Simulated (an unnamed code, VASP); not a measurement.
**One calculation of HgS, two programs**

```
Hg S
1.0
     4.13888    0.00000    0.00000
    -2.06944    3.58437    0.00000
     0.00000    0.00000    9.40775
Hg S
3 3
Direct
  0.71013 0.00000 0.66667
  0.00000 0.71013 0.33333
  0.28987 0.28987 0.00000
  0.49980 0.00000 0.16667
  0.00000 0.49980 0.83333
  0.50020 0.50020 0.50000
```

Alike in both runs: functional PBEsol; k mesh 9 × 9 × 4; occupations gaussian, width 0.02 eV; no spin polarisation.

The unnamed code relaxed the structure, and its values are those at the end. VASP's run is a single point on that final structure, the one shown.

|  | VASP | unnamed code |
| --- | --- | --- |
| version | VASP 6.6.1 | unnamed code |
| potentials or method | VASP PAW PBE potentials, release 64 (Hg_sv_GW, S), cutoff 550 eV | scalar-relativistic, plane waves, PAW |
| valence electrons in the cell | 78 | 78 |

```tsv
	VASP	unnamed code	unnamed code less VASP
gap on the k mesh at the Fermi level (eV)	1.25	1.23	-0.018
least direct gap on the mesh (eV)	1.28	1.26	-0.019
pressure (GPa)	-0.2	0.0	+0.18
rms of the force components (eV/Å)	0.006	0.001	-0.0055
```

VASP's potentials were made for PBE, not for PBEsol.

Neither program's run includes spin-orbit coupling.

Cost of the runs:

- unnamed code: 117 s of wall time on 4 threads of an Intel Xeon at 2.5 GHz (Skylake/Cascade Lake), started by `dft run input.yaml --threads 4 --pin off --max-ram 10240MiB --backend cpu --events-out ev --progress --plain --runs-dir out`.

Each time is that of a single run on a host shared with other jobs, which can slow it. The unnamed code's time covers its whole relaxation, of 6 steps. The unnamed code was a development build.
